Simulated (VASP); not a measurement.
Set up this calculation in VASP 6.6.1, as the native input.

| Property | Result |
| --- | --- |
| Task | single point |
| Functional | LDA |
| Potentials or basis | VASP PAW LDA potentials, release 64 (Sr_sv, C) |
| Cutoff | 520 eV |
| k mesh | 12 × 12 × 12 |
| Occupations | fermi-dirac, width 0.05 eV |
| Spin | no spin polarisation |
| Dipole correction | no |
| Further INCAR settings | ALGO = Normal; EDIFF = 1e-06; NBANDS = 16 |

The structure of SrC2 lies in POSCAR:

```
SrC2
1.0
   -1.7924386806      1.7924386806      3.1192008689
    1.7924386806     -1.7924386806      3.1192008689
    1.7924386806      1.7924386806     -3.1192008689
Sr C
1 2
Direct
    0.0000000000      0.0000000000      0.0000000000
    0.4008310308      0.4008310308      0.0000000000
    0.5991689692      0.5991689692      0.0000000000
```

One way to write it, as run:

INCAR

```
PREC = Accurate
ENCUT = 520
EDIFF = 1E-6
ISMEAR = -1
SIGMA = 0.05
LREAL = F
LASPH = T
NELM = 80
ALGO = Normal
ISIF = 2
LWAVE = F
LCHARG = F
GGA = CA
NBANDS = 16
```

KPOINTS

```
regular mesh
0
Gamma
  12 12 12
```

Potentials or basis: VASP PAW LDA potentials, release 64 (Sr_sv, C).

Launch:

```sh
$ cat potpaw_LDA.64/Sr_sv/POTCAR potpaw_LDA.64/C/POTCAR > POTCAR
$ mpirun -np 1 vasp_std > vasp.out
```

Results of the run:

| Quantity | Value |
| --- | --- |
| Pressure | 31.3 GPa |
| Largest force | 0.104 eV/Å |
| Band gap on the k mesh | zero (bands 9 and 10 overlap by 0.10 eV) |

Caveat: the cell stands under pressure.

It took 68 s on 1 thread of Intel(R) Xeon(R) Platinum 8488C (Sapphire Rapids), with other jobs on the host, peak memory 0.23 GiB.
